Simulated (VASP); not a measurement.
The system is LiH.

```
CELL_PARAMETERS angstrom
0.00000 2.00299 2.00299
1.97636 0.00000 2.00299
1.97636 2.00299 0.00000
ATOMIC_POSITIONS crystal
Li 0.00000 0.00000 0.00000
H 0.50000 0.50000 0.50000
```

This cell differs from its parent crystal: uniaxial x strain -1.3%.

Program: VASP 6.6.1. Alike in all runs: task single point; potentials or basis VASP PAW PBE potentials, release 64 (Li_sv, H); no spin polarisation; cell as given; cutoff (eV) 520.

Question: Order these runs on this cell by their band gap on the k mesh, lowest first.
A. level r2SCAN; k mesh 10 × 10 × 10; smearing gaussian 0.01 eV
B. level HSE06; k mesh 8 × 8 × 8; smearing gaussian 0.01 eV; grid for exact exchange (PRECFOCK) Normal; share of exact exchange 0.25; screening parameter 0.2079 1/Å
C. level PBE; k mesh 10 × 10 × 10; smearing fermi-dirac 0.02 eV

Answer: C (2.84 eV), A (3.44 eV), B (3.82 eV).

A k mesh can miss the band edges.

Wall-clock times with 2 atoms in the input: PBE single point, 7.6 s; r2SCAN single point, 29 s; HSE06 single point, 4.4 min. They ran on one MPI rank of Intel Xeon 6975P-C (Granite Rapids). Each time covers all that its run computed. The hosts were shared, so the times are rough.
